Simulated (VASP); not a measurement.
Wanted: the native input for a VASP 6.6.1 run.

```
Task                   : single point
Functional             : PBEsol
Potentials or basis    : VASP PAW PBE potentials, release 64 (Si, Co)
Cutoff                 : 520 eV
k mesh                 : 18 × 18 × 6
Occupations            : methfessel-paxton, width 0.1 eV
Spin                   : no spin polarisation
Dipole correction      : no
Further INCAR settings : ALGO = Normal; EDIFF = 1e-06; NBANDS = 36
```

The structure of CoSi2 lies in POSCAR:

```
CoSi2
1.0
    3.8134596299      0.0000000000      0.0000000000
   -1.9067298149      3.3025529158      0.0000000000
    0.0000000000      0.0000000000      9.0927733980
Si Co
6 3
Direct
    0.6666666667      0.3333333333      0.0860705608
    0.3333333333      0.6666666667      0.2472627725
    0.0000000000      0.0000000000      0.4194038942
    0.6666666667      0.3333333333      0.5805961058
    0.3333333333      0.6666666667      0.7527372275
    0.0000000000      0.0000000000      0.9139294392
    0.0000000000      0.0000000000      0.1666666667
    0.3333333333      0.6666666667      0.5000000000
    0.6666666667      0.3333333333      0.8333333333
```

One way to write it, as run:

INCAR

```
ALGO = Normal
EDIFF = 1E-6
ENCUT = 520
GGA = PS
ISIF = 2
ISMEAR = 1
LASPH = True
LCHARG = True
LELF = True
LREAL = False
LVHAR = True
LWAVE = False
NBANDS = 36
NELM = 100
PREC = Accurate
SIGMA = 0.1
```

KPOINTS

```
k-points
0
Gamma
  18 18 6
```

Potentials or basis: VASP PAW PBE potentials, release 64 (Si, Co).

The run is started by

```bash
$ cat potpaw_PBE.64/Si/POTCAR potpaw_PBE.64/Co/POTCAR > POTCAR
$ mpirun -np 1 vasp_std > vasp.out
```

It gave:

```yaml
Pressure: -3.2 GPa
Band_gap_on_the_k_mesh: zero (an odd number of electrons rules out a gap without spin polarisation)
```

Caveat: the stress differs along the axes, from -5 to 0 GPa; the PAW data sets were made with another functional, which shifts forces and pressure a little; an odd number of electrons without spin polarisation forces a metal; a magnetic or distorted state may lie lower.

Run time: 25 min on 1 thread of Intel Xeon 8259CL, on a shared host, peak memory 0.69 GiB.
